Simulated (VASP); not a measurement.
A run of VASP 6.6.1 is set up as follows.

The input INCAR:

```
SYSTEM = MgS
ALGO = Normal
EDIFF = 1E-6
ENCUT = 600
GGA = PE
GGA_COMPAT = .False.
ISIF = 2
ISMEAR = 0
LASPH = .True.
LCHARG = .True.
LELF = .True.
LREAL = .False.
LVHAR = .True.
LWAVE = .False.
NBANDS = 11
NELM = 120
PREC = Accurate
SIGMA = 0.01
```

KPOINTS

```
k-points
0
Gamma
  8 8 8
  0 0 0
```

The input POSCAR:

```
MgS
1.0
    0.0000000000      2.6148774633      2.6148774633
    2.6148774633      0.0000000000      2.6148774633
    2.6148774633      2.6148774633      0.0000000000
Mg S
1 1
Direct
    0.0000000000      0.0000000000      0.0000000000
    0.5000000000      0.5000000000      0.5000000000
```

Potentials or basis: VASP PAW PBE potentials, release 64 (Mg, S).

Launch:

```bash
$ cat potpaw_PBE.64/Mg/POTCAR potpaw_PBE.64/S/POTCAR > POTCAR
$ mpirun -np 1 vasp_std > vasp.out
```

Question: Predict the band gap on the k mesh.

Answer: 2.74 eV (least direct gap 3.59 eV).

Question: Estimate the pressure.

Answer: -0.3 GPa.

A k mesh can miss the band edges.

Run time: the PBE single point behind this (2 atoms in its input) took 28 s on one MPI rank of Intel Xeon 8481C. The host was shared with other jobs, which can slow a run.
